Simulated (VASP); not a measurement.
Crystal: Pr2B.

```
Pr B
1.0
     0.00000    4.11617    4.11617
     4.11617    0.00000    4.11617
     4.11617    4.11617    0.00000
Pr B
4 2
Cartesian
  3.0010 3.0010 3.0010
  5.2313 5.2313 3.0010
  5.2313 3.0010 5.2313
  3.0010 5.2313 5.2313
  4.1162 4.1162 4.1162
  0.0000 0.0000 0.0000
```

The cell was generated, and may not be a known phase.

* Program: VASP 6.6.1
* Task: relaxation of cell and atoms
* Functional: PBE
* Potentials or basis: VASP PAW PBE potentials, release 64 (Pr_3, B), 4f in core
* Cutoff: 500 eV
* k mesh: 4 × 4 × 4
* Occupations: gaussian, width 0.2 eV
* Spin: no spin polarisation

At the start: pressure 46.4 GPa; volume 23.25 Å³/atom.

Q: How do energy, volume and symmetry change on relaxing?

A: Over 9 steps the energy falls by 1557.8 meV/atom and the volume is 42.06 Å³/atom (+80.9 %); space group F-43m (No. 216, to 0.1 Å) before and after.

The path:
```
step  energy change (eV)  largest force (eV/Å)  pressure (GPa)  volume (Å³)
   1              0.0000                2.1424           46.38       139.48
   2             -7.6045                2.0808           -3.02       324.20
   3             -8.9334                1.7717            1.16       232.28
   4             -8.9328                1.8604            0.11       242.04
   5             -8.9406                1.8274            0.50       238.12
   6             -9.3150                0.4384            0.25       245.79
   7             -9.3427                0.0443            0.34       248.59
   8             -9.3426                0.0807            0.35       248.81
   9             -9.3470                0.0038            0.05       252.38
```

Final structure:
```
Pr B
1.0
     0.00000    5.01581    5.01581
     5.01581    0.00000    5.01581
     5.01581    5.01581    0.00000
Pr B
4 2
Direct
  0.36588 0.36588 0.36588
  0.36588 0.36588 0.90235
  0.36588 0.90235 0.36588
  0.90235 0.36588 0.36588
  0.50000 0.50000 0.50000
  0.00000 0.00000 0.00000
```

Caveat: the volume moved by over 15 % at a fixed basis, so the end points are rough.

Time and hardware: the PBE cell relaxation behind this (6 atoms in its input) took 7.3 min of wall time on one MPI rank of Intel Xeon Platinum 8488C (Sapphire Rapids). The command was `mpirun -np 1 vasp_std > vasp.out`. The host was shared with other jobs.
